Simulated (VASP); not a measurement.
# W (Im-3m) in VASP: single point with r2SCAN

Aim: the single point of W with r2SCAN.

Program: VASP 6.6.1. These are calculated values, not measurements. Logs are shortened: lines on timing, memory, paths and dates and some standing lists are left out, and cuts for length are marked.

## (1) The cell of the first run

It takes space group Im-3m (No. 229, cubic). Conventional cell: a = 3.167 Å, b = 3.167 Å, c = 3.167 Å, α = 90.00°, β = 90.00°, γ = 90.00°. Within 3.6 Å of W (site symmetry m-3m) lie 14 W at 2.74 to 3.17 Å.

## (2) Single point, r2SCAN

The input, POSCAR:

```
W
1.0
    3.1669918447      0.0000000000      0.0000000000
    0.0000000000      3.1669918447      0.0000000000
    0.0000000000      0.0000000000      3.1669918447
W
2
Direct
    0.0000000000      0.0000000000      0.0000000000
    0.5000000000      0.5000000000      0.5000000000
```

The input, INCAR.step1:

```
ALGO = Normal
EDIFF = 1E-5
ENCUT = 550
GGA = PE
GGA_COMPAT = False
ISMEAR = 1
LASPH = True
LCHARG = False
LREAL = False
LWAVE = True
NBANDS = 21
NELM = 120
PREC = Accurate
SIGMA = 0.05
```

The input, INCAR.step2:

```
ALGO = Normal
EDIFF = 1E-6
ENCUT = 550
GGA_COMPAT = False
ISIF = 2
ISMEAR = 1
ISTART = 1
LASPH = True
LCHARG = False
LMIXTAU = True
LREAL = False
LWAVE = False
METAGGA = R2SCAN
NBANDS = 21
NELM = 120
PREC = Accurate
SIGMA = 0.05
```

The input, KPOINTS:

```
k-points
0
Gamma
  6 6 6
```

Potentials or basis: VASP PAW PBE potentials, release 64 (W_sv).

On the command line:

```sh
$ cat potpaw_PBE.64/W_sv/POTCAR > POTCAR
$ cp INCAR.step1 INCAR
$ mpirun -np 1 vasp_std > vasp.out
$ cp INCAR.step2 INCAR
$ mpirun -np 1 vasp_std > vasp.out
```

OUTCAR:

```text
EDIFF = 1E-6
   ENCUT = 550
   ISIF = 2
   ISMEAR = 1
   ISTART = 1
   LASPH = True
   LREAL = False
   METAGGA = R2SCAN
   NELM = 120
   PREC = Accurate

 ion  position               nearest neighbor table
   1  0.000  0.000  0.000-   2 2.74   2 2.74   2 2.74   2 2.74   2 2.74   2 2.74   2 2.74   2 2.74

   2  0.500  0.500  0.500-   1 2.74   1 2.74   1 2.74   1 2.74   1 2.74   1 2.74   1 2.74   1 2.74

  LATTYP: Found a simple cubic cell.
 ALAT       =     3.1669918447

  Lattice vectors:

 A1 = (   3.1669918447,   0.0000000000,   0.0000000000)
 A2 = (   0.0000000000,   3.1669918447,   0.0000000000)
 A3 = (   0.0000000000,   0.0000000000,   3.1669918447)

Analysis of symmetry for initial positions (statically):
=====================================================================
 Subroutine PRICEL returns following result:

  LATTYP: Found a body centered cubic cell.
 ALAT       =     3.1669918447

  Lattice vectors:

 A1 = (   1.5834959223,   1.5834959223,  -1.5834959223)
 A2 = (  -1.5834959223,   1.5834959223,   1.5834959223)
 A3 = (   1.5834959223,  -1.5834959223,   1.5834959223)

   2 primitive cells build up your supercell.

 Routine SETGRP: Setting up the symmetry group for a
 simple cubic supercell.

 Subroutine GETGRP returns: Found 48 space group operations
 (whereof 48 operations were pure point group operations)
 out of a pool of 48 trial point group operations.

The static configuration has the point symmetry O_h .

Analysis of symmetry for dynamics (positions and initial velocities):
=====================================================================
 Subroutine PRICEL returns following result:

  LATTYP: Found a body centered cubic cell.
 ALAT       =     3.1669918447

  Lattice vectors:

 A1 = (   1.5834959223,   1.5834959223,  -1.5834959223)
 A2 = (  -1.5834959223,   1.5834959223,   1.5834959223)
 A3 = (   1.5834959223,  -1.5834959223,   1.5834959223)

   2 primitive cells build up your supercell.

 Routine SETGRP: Setting up the symmetry group for a
 simple cubic supercell.

 Subroutine GETGRP returns: Found 48 space group operations
 (whereof 48 operations were pure point group operations)
 out of a pool of 48 trial point group operations.

The dynamic configuration has the point symmetry O_h .

 Subroutine INISYM returns: Found 48 space group operations
 (whereof 48 operations are pure point group operations),
 and found     2 'primitive' translations

----------------------------------------------------------------------------------------

                                     Primitive cell

  volume of cell :      15.8822

  direct lattice vectors                    reciprocal lattice vectors
     1.583495922  1.583495922 -1.583495922     0.315757049  0.315757049  0.000000000
    -1.583495922  1.583495922  1.583495922     0.000000000  0.315757049  0.315757049
     1.583495922 -1.583495922  1.583495922     0.315757049  0.000000000  0.315757049

  length of vectors
     2.742695391  2.742695391  2.742695391     0.446547902  0.446547902  0.446547902

  position of ions in fractional coordinates (direct lattice)
     0.000000000  0.000000000  0.000000000

  ion indices of the primitive-cell ions
   primitive index   ion index
                 1           1

----------------------------------------------------------------------------------------

 KPOINTS: k-points

Automatic generation of k-mesh.
 Grid dimensions read from file:
 generate k-points for:    6    6    6

 Generating k-lattice:

  Cartesian coordinates                     Fractional coordinates (reciprocal lattice)
     0.052626175  0.000000000  0.000000000     0.166666667  0.000000000  0.000000000
     0.000000000  0.052626175  0.000000000     0.000000000  0.166666667  0.000000000
     0.000000000  0.000000000  0.052626175     0.000000000  0.000000000  0.166666667

  Length of vectors
     0.052626175  0.052626175  0.052626175

  Shift w.r.t. Gamma in fractional coordinates (k-lattice)
     0.000000000  0.000000000  0.000000000

 Subroutine IBZKPT returns following result:
 ===========================================

 Found     20 irreducible k-points:

 Following reciprocal coordinates:
            Coordinates               Weight
  0.000000  0.000000  0.000000      1.000000
  0.166667  0.000000  0.000000      6.000000
  0.333333  0.000000  0.000000      6.000000
  0.500000  0.000000  0.000000      3.000000
  0.166667  0.166667  0.000000     12.000000
  0.333333  0.166667  0.000000     24.000000
[... 12 lines left out ...]
  0.500000  0.500000  0.333333      6.000000
  0.500000  0.500000  0.500000      1.000000
   k-points           NKPTS =     20   k-points in BZ     NKDIM =     20   number of bands    NBANDS=     21
   number of dos      NEDOS =    301   number of ions     NIONS =      2
   total plane-waves  NPLWV =  13824
   dimension x,y,z NGX =    24 NGY =   24 NGZ =   24
   dimension x,y,z NGXF=    48 NGYF=   48 NGZF=   48
   ions per type =               2
   NGX,Y,Z   is equivalent  to a cutoff of  12.60, 12.60, 12.60 a.u.
   NGXF,Y,Z  is equivalent  to a cutoff of  25.20, 25.20, 25.20 a.u.
 SYSTEM =  unknown system
   PREC   = accura    normal or accurate (medium, high low for compatibility)
   ISTART =      1    job   : 0-new  1-cont  2-samecut
   ICHARG =      0    charge: 1-file 2-atom 10-const
   ISPIN  =      1    spin polarized calculation?
   LNONCOLLINEAR =      F non collinear calculations
   LSORBIT =      F    spin-orbit coupling
   LASPH  =      T    aspherical Exc in radial PAW
   ENCUT  =  550.0 eV  40.42 Ry    6.36 a.u.   6.06  6.06  6.06*2*pi/ulx,y,z
   NELM   =    120;   NELMIN=  2; NELMDL=  0     # of ELM steps
   EDIFF  = 0.1E-05   stopping-criterion for ELM
   LREAL  =      F    real-space projection
   EDIFFG = 0.1E-04   stopping-criterion for IOM
   NSW    =      0    number of steps for IOM
   IBRION =     -1    ionic relax: 0-MD 1-quasi-New 2-CG
   NFREE  =      0    steps in history (QN), initial steepest desc. (CG)
   ISIF   =      2    stress and relaxation
   ISYM   =      2    0-nonsym 1-usesym 2-fastsym
   POTIM  = 0.5000    time-step for ionic-motion
   TEBEG  =    0.0;   TEEND  =   0.0 temperature during run
   PSTRESS=    0.0 pullay stress
   NELECT =      28.0000    total number of electrons
   NUPDOWN=      -1.0000    fix difference up-down
   EMIN   =  10.00;   EMAX   =-10.00  energy-range for DOS
   EFERMI =   0.00;   METHOD = LEGACY
   ISMEAR =     1;   SIGMA  =   0.05  broadening in eV -4-tet -1-fermi 0-gaus
   EFERMI_NEDOS =   21; number of points for ismear=-14 and -15
   IALGO  =     38    algorithm
   IMIX   =      4    mixing-type and parameters
     AMIX     =   0.40;   BMIX     =  1.00
     AMIX_MAG =   1.60;   BMIX_MAG =  1.00
  volume/ion in A,a.u.               =      15.88       107.18
  Fermi-wavevector in a.u.,A,eV,Ry     =   1.569690  2.966284 33.523759  2.463927
  Thomas-Fermi vector in A             =   2.671535
   LORBIT       =      0    0 simple, 1 ext, 2 COOP (PROOUT), +10 PAW based schemes
   METAGGA = R2SCAN    functional components
   LHFCALC =     F    Hartree Fock is set to
   AEXX    =    0.0000 exact exchange contribution
   IVDW    =     0    specifies the selected vdW correction
   LEPSILON=     F    determine dielectric tensor
   LRPA    =     F    only Hartree local field effects (RPA)
 non-spin polarized calculation
 Methfessel and Paxton  Order N= 1 SIGMA  =   0.05
  energy-cutoff  :      550.00
  volume of cell :       31.76
 maximum number of plane-waves:       952
   NGX = 13   NGY = 13   NGZ = 13

 number of electron      27.9999999 magnetization

 Free energy of the ion-electron system (eV)
  ---------------------------------------------------
  ext. energy  EPLUGINS =         0.00000000
  ---------------------------------------------------
  free energy    TOTEN  =      -102.73088474 eV

  energy without entropy =     -102.73027221  energy(sigma->0) =     -102.73068056

 E-fermi :  11.3059     XC(G=0): -14.9438

 val. band max:       11.2396645055   @ k =   0.3333   0.0000   0.0000
 cond. band min:      11.3068746233   @ k =   0.1667   0.1667   0.0000
 fundamental gap:      0.0672101177
 Fermi energy:        11.3058660024

 k-point     1 :       0.0000    0.0000    0.0000
  band No.  band energies     occupation
      1     -64.8381      2.00000
      2     -64.5770      2.00000
      3     -28.6548      2.00000
      4     -28.6548      2.00000
      5     -28.6548      2.00000
      6     -27.7028      2.00000
[... 13 lines left out ...]
     20      19.7935      0.00000
     21      19.7935      0.00000

 k-point     2 :       0.1667    0.0000    0.0000
  band No.  band energies     occupation
      1     -64.8184      2.00000
      2     -64.5922      2.00000
      3     -28.6544      2.00000
      4     -28.5893      2.00000
      5     -28.5893      2.00000
      6     -27.8356      2.00000
[... 13 lines left out ...]
     20      17.9602      0.00000
     21      22.6546      0.00000

 k-point     3 :       0.3333    0.0000    0.0000
  band No.  band energies     occupation
      1     -64.7660      2.00000
      2     -64.6352      2.00000
      3     -28.6084      2.00000
      4     -28.4114      2.00000
      5     -28.4114      2.00000
      6     -28.1418      2.00000
[... 13 lines left out ...]
     20      15.5550      0.00000
     21      27.1750      0.00000
[... 361 lines left out ...]
 k-point    19 :       0.5000    0.5000    0.3333
  band No.  band energies     occupation
      1     -64.6802      2.00000
      2     -64.6802      2.00000
      3     -28.7317      2.00000
      4     -28.7317      2.00000
      5     -28.3315      2.00000
      6     -28.3315      2.00000
[... 13 lines left out ...]
     20      19.6023      0.00000
     21      21.4596      0.00000

 k-point    20 :       0.5000    0.5000    0.5000
  band No.  band energies     occupation
      1     -64.6776      2.00000
      2     -64.6776      2.00000
      3     -28.3927      2.00000
      4     -28.3927      2.00000
      5     -28.3927      2.00000
      6     -28.3927      2.00000
[... 13 lines left out ...]
     20      18.4436      0.00000
     21      23.9654      0.00000

------------------------ aborting loop because EDIFF is reached ----------------------------------------

  FORCE on cell =-STRESS in cart. coord.  units (eV):
  Direction    XX          YY          ZZ          XY          YZ          ZX
  --------------------------------------------------------------------------------------
  -------------------------------------------------------------------------------------
  Total        0.2417138      0.2417138      0.2417138     -0.0000000     -0.0000000     -0.0000000
  in kB       12.1918969     12.1918969     12.1918969     -0.0000000     -0.0000000     -0.0000000
  external PRESSURE =      12.1918969 kB  Pullay stress =       0.0000000 kB

 VOLUME and BASIS-vectors are now :
 -----------------------------------------------------------------------------
  energy-cutoff  :      550.00
  volume of cell :       31.76
      direct lattice vectors                 reciprocal lattice vectors
     3.166991845  0.000000000  0.000000000     0.315757049  0.000000000  0.000000000
     0.000000000  3.166991845  0.000000000     0.000000000  0.315757049  0.000000000
     0.000000000  0.000000000  3.166991845     0.000000000  0.000000000  0.315757049

 POSITION                                       TOTAL-FORCE (eV/Angst)
 -----------------------------------------------------------------------------------
      0.00000      0.00000      0.00000         0.000000      0.000000      0.000000
      1.58350      1.58350      1.58350        -0.000000     -0.000000     -0.000000
 -----------------------------------------------------------------------------------
    total drift:                                0.000000      0.000000     -0.000000

  FREE ENERGIE OF THE ION-ELECTRON SYSTEM (eV)
  ---------------------------------------------------
  free  energy   TOTEN  =      -102.7308847404 eV

  energy  without entropy=     -102.7302722064  energy(sigma->0) =     -102.73068056
```

It took 41 s on 1 thread of AMD EPYC (Zen 4), shared host; peak memory 0.12 GiB.

What came out:

* Free energy: -102.7309 eV
* Pressure: 1.2 GPa
* Band gap on the k mesh: zero (bands 14 and 15 overlap by 1.10 eV)

Caveat: the PAW data sets were made with another functional, which shifts forces and pressure a little; spin-orbit coupling is left out, which moves the levels of the heavy elements.

The gap in the log of VASP goes by the Fermi energy; the results here count the filled bands.